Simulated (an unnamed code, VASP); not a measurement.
**NaBe5H in VASP and in the unnamed code**

```xyz
7
Lattice="-2.0473 3.5667 -0.1457 4.1149 -0.0067 0.0662 -1.8945 -1.3804 -6.1133" Properties=species:S:1:pos:R:3 pbc="T T T"
Na   -0.5726    2.0260   -0.3872
Be   -0.4815   -0.4754   -4.2314
Be   -1.5200    1.3342   -3.6015
Be    1.5642   -0.4547   -3.4949
Be    0.5373    1.3246   -3.5658
Be   -0.5255   -0.4103   -2.3056
H     1.5175    3.1942   -0.9921
```

Change from the starting cell: the structure that the rattled cell fell into.

Alike in both runs: task relaxation of cell and atoms; functional PBE; k mesh 6 × 6 × 4; occupations gaussian, width 0.1 eV; no spin polarisation.

|  | VASP | unnamed code |
| --- | --- | --- |
| version | VASP 6.6.1 | unnamed code |
| potentials or method | VASP PAW PBE potentials, release 64 (Na_pv, Be, H) | scalar-relativistic, plane waves, PAW |
| plane-wave cutoff (eV) | 600 | 420 |
| valence electrons in the cell | 18 | 20 |

The unnamed code gave:

```
gap on the k mesh at the Fermi level, each at its own relaxed structure (eV)  : none
relaxed volume (Å³/atom)                                                      : 12.88
relaxed length of the cell vector where the two differ most in proportion (Å) : 6.586
```

Task: What did VASP give for the same quantities?

Result: gap on the k mesh at the Fermi level, each at its own relaxed structure (eV): none; relaxed volume (Å³/atom): 12.88; relaxed length of the cell vector where the two differ most in proportion (Å): 6.575.

A gap of «none» marks a metal or a gap that the smearing closes. VASP's potentials hold 18 valence electrons a cell and the unnamed code's 20, so a difference there can come from the potentials and not from the codes.

How long it took:

|  | VASP | unnamed code |
| --- | --- | --- |
| wall time | not given | 108 s |
| run on | 1 core | 1 thread |
| processor | Intel Xeon Platinum 8375C (Ice Lake) | Arm Neoverse N1 |
| launch command | `mpirun -np 1 vasp_std > vasp.out` | `dft run input.yaml --threads 1 --pin off --max-ram 2048MiB --backend cpu --events-out ev --progress --plain --runs-dir out` |

Each time is that of a single run on a host shared with other jobs, which can slow it. The unnamed code's time covers its whole relaxation, of 5 steps. The unnamed code was a development build.
